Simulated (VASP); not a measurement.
Runs of VASP 6.6.1 on Sn2O3. The structure is that of space group Pn-3m (No. 224), or close to it. The cells are those of the table. 

```tsv
cell	k mesh	gap on the mesh (eV)	pressure (GPa)
a = 5.288 Å, 10 atoms	7 × 7 × 7	none	-1.8
a = 5.218 Å, 10 atoms	11 × 11 × 11	none	(b)
a = 5.254 Å, 10 atoms	7 × 7 × 7	none	(a)
a = 5.323 Å, 10 atoms	7 × 7 × 7	none	-3.7
a = 5.183 Å, 10 atoms	11 × 11 × 11	none	5.1
a = 5.146 Å, 10 atoms	11 × 11 × 11	none	8.0
```

Alike in all rows: task single point; level PBE; potentials or basis VASP PAW PBE potentials, release 64 (Sn_d, O); no spin polarisation; cutoff (eV) 520; smearing fermi-dirac 0.0612256 eV.

Question: Estimate the missing entries.

Answer: (a) 0.3; (b) 2.5.

Caveats: semilocal functionals underestimate gaps, and a narrow one can read as zero; spin-orbit coupling is left out, which moves the levels of the heavy elements; the cell stands under pressure (at least some runs); the cell stands under tension (at least some runs).

A k mesh can miss the band edges, and the runs leave out spin-orbit coupling on Sn.

A gap of «none» marks levels without a gap at the run's occupations.

Run times: 6 timed runs behind this (PBE single point; inputs of 10 atoms) needed 1.9 to 9.5 min of wall time each (median 4.5 min), on one MPI rank of various Intel Xeon processors. Launch command: `mpirun -np 1 vasp_std > vasp.out`. The hosts were shared with other jobs.
